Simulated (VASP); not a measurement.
A run of VASP 6.6.1 is set up as follows.

POSCAR

```
Si
1.0
    3.8703651151      0.0000000000      0.0000000000
   -1.9351825575      3.3518345116      0.0000000000
    0.0000000000      0.0000000000      6.3215319738
Si
4
Direct
    0.3333333333      0.6666666667     -0.0007501204
    0.6666666667      0.3333333333      0.4992498796
    0.3333333333      0.6666666667      0.3747501204
    0.6666666667      0.3333333333      0.8747501204
```

The input INCAR.step1:

```
ALGO = Normal
EDIFF = 1E-5
ENCUT = 550
GGA = PE
GGA_COMPAT = F
ISMEAR = 0
LASPH = T
LCHARG = F
LREAL = F
LWAVE = T
NBANDS = 16
NELM = 120
PREC = Accurate
SIGMA = 0.01
```

INCAR.step2

```
ALGO = Normal
EDIFF = 1E-6
ENCUT = 550
GGA_COMPAT = F
ISIF = 2
ISMEAR = 0
ISTART = 1
LASPH = T
LCHARG = F
LMIXTAU = T
LREAL = F
LWAVE = F
METAGGA = R2SCAN
NBANDS = 16
NELM = 120
PREC = Accurate
SIGMA = 0.01
```

KPOINTS

```
k-points
0
Gamma
  9 9 4
```

Potentials or basis: VASP PAW PBE potentials, release 64 (Si).

Command:

```sh
$ cat potpaw_PBE.64/Si/POTCAR > POTCAR
$ cp INCAR.step1 INCAR
$ mpirun -np 1 vasp_std > vasp.out
$ cp INCAR.step2 INCAR
$ mpirun -np 1 vasp_std > vasp.out
```

Problem. What does it give for the band gap on the k mesh?

Solution. 0.65 eV (least direct gap 1.19 eV).

Problem. What does it give for the pressure?

Solution. -1.8 GPa.

Stress tensor (GPa, compression positive):
```
-2.53  0.00  0.00
 0.00 -2.53  0.00
 0.00  0.00 -0.21
```

Caveat: the PAW data sets were made with another functional, which shifts forces and pressure a little. A k mesh can miss the band edges.

Time and hardware: the r2SCAN single point behind this (4 atoms in its input) took 2.2 min on one MPI rank of Intel Xeon 8481C. The host was shared with other jobs.
